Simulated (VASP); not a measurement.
Write the native input for VASP 6.6.1 that does the following.

```
Task                   : single point
Functional             : PBE
Dispersion             : D4
Potentials or basis    : VASP PAW PBE potentials, release 64 (Al, Sn_d)
Cutoff                 : 520 eV
k mesh                 : 3 × 3 × 2
Occupations            : methfessel-paxton, width 0.28 eV
Spin                   : no spin polarisation
Dipole correction      : no
Further INCAR settings : ALGO = Normal; EDIFF = 1e-06; NBANDS = 16
```

The structure of AlSn lies in POSCAR:

```
AlSn
1.0
    4.1981056157      0.0000000000      0.0000000000
   -2.0990528078      3.6356661109      0.0000000000
    0.0000000000      0.0000000000      3.3068470000
Al Sn
1 1
Direct
    0.0000000000      0.0000000000      0.0000000000
    0.3333333333      0.6666666667      0.5151201431
```

The input as run:

INCAR

```
SYSTEM = AlSn
PREC = Accurate ; ENCUT = 520
EDIFF = 1E-6 ; ISMEAR = 1
SIGMA = 0.28 ; LREAL = .False.
LASPH = .True. ; NELM = 100
ALGO = Normal ; ISIF = 2
LWAVE = .False. ; LCHARG = .True.
GGA = PE ; IVDW = 13
LELF = .True. ; LVHAR = .True.
NBANDS = 16
```

KPOINTS

```
Automatic mesh
0
Gamma
  3 3 2
  0 0 0
```

Potentials or basis: VASP PAW PBE potentials, release 64 (Al, Sn_d).

Run with:

```console
$ cat potpaw_PBE.64/Al/POTCAR potpaw_PBE.64/Sn_d/POTCAR > POTCAR
$ mpirun -np 1 vasp_std > vasp.out
```

It gave:

```yaml
Pressure: -3.2 GPa
Largest_force: 0.091 eV/Å
Dispersion_energy_per_atom: -0.331 eV
```

Caveat: the k points lie up to 0.95 Å⁻¹ apart; pairwise dispersion overbinds metals, which lowers pressure and volume.

Wall time 5.2 s on 1 thread of Intel Xeon 6975P-C, on a shared host, peak memory 0.16 GiB.
